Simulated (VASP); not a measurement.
## Si: relaxation of cell and atoms with PBE

Si:

```xyz
4
Lattice="4.2438 0.0000 0.0000 0.0000 4.2438 0.0000 0.0000 0.0000 4.2438" Properties=species:S:1:pos:R:3 pbc="T T T"
Si    2.1219    0.0000    0.0000
Si    0.0000    2.1219    0.0000
Si    0.0000    0.0000    2.1219
Si    0.0000    0.0000    0.0000
```

The cell was generated, and may not be a known phase.

```json
{
  "Program": "VASP 6.6.1",
  "Task": "relaxation of cell and atoms",
  "Functional": "PBE",
  "Potentials or basis": "VASP PAW PBE potentials, release 64 (Si)",
  "Cutoff": "500 eV",
  "k mesh": "4 × 4 × 4",
  "Occupations": "gaussian, width 0.1 eV",
  "Spin": "no spin polarisation",
  "Dipole correction": "no",
  "Further INCAR settings": "ALGO = Normal; EDIFF = 1e-07; IBRION = 2; EDIFFG = -0.04; NSW = 90; ISIF = 3"
}
```

```
Relaxed volume                        : 25.61 Å³/atom
Relaxed cell                          : a = 4.679 Å, b = 4.679 Å, c = 4.679 Å, α = 90.00°, β = 90.00°, γ = 90.00°
Space group after relaxing (to 0.1 Å) : Pm-3m (No. 221)
Energy gained by relaxing             : 440.5 meV/atom
Ionic steps                           : 3
Pressure after relaxing               : -0.1 GPa
Band gap on the k mesh                : zero (bands 8 and 9 overlap by 3.06 eV)
```

Step by step:
| step | energy change (eV) | largest force (eV/Å) | pressure (GPa) | volume (Å³) |
| --- | --- | --- | --- | --- |
| 1 | 0.0000 | 0.0000 | 28.14 | 76.43 |
| 2 | -1.4731 | 0.0000 | -4.46 | 119.89 |
| 3 | -1.7622 | 0.0000 | -0.15 | 102.46 |

Final structure:
```
Si
1.0
     4.67930    0.00000    0.00000
     0.00000    4.67930    0.00000
     0.00000    0.00000    4.67930
Si
4
Direct
  0.50000 0.00000 0.00000
  0.00000 0.50000 0.00000
  0.00000 0.00000 0.50000
  0.00000 0.00000 0.00000
```

Levels at points of the mesh, in eV from the Fermi level:
| k point | band 6 | band 7 | band 8 | band 9 | band 10 | band 11 |
| --- | --- | --- | --- | --- | --- | --- |
| (0.00, 0.00, 0.00) | -4.89 | -2.17 | 1.98 | 1.98 | 1.98 | 2.30 |
| (0.50, 0.00, 0.00) | -3.11 | -0.30 | -0.30 | 0.48 | 0.56 | 2.29 |
| (0.50, 0.50, 0.00) | -2.96 | -0.08 | -0.08 | 0.75 | 0.75 | 1.60 |
| (0.50, 0.50, 0.50) | -2.69 | -2.69 | 1.74 | 1.74 | 2.87 | 3.79 |

Wall time 25 s on 1 thread of Intel Xeon 8481C, with other jobs on the host, peak memory 0.17 GiB.

Caveat: the k points lie up to 0.34 Å⁻¹ apart in the final cell, too coarse for converged energies and pressures of a metal; the volume moved by over 15 % at a fixed basis, so the end points are rough.
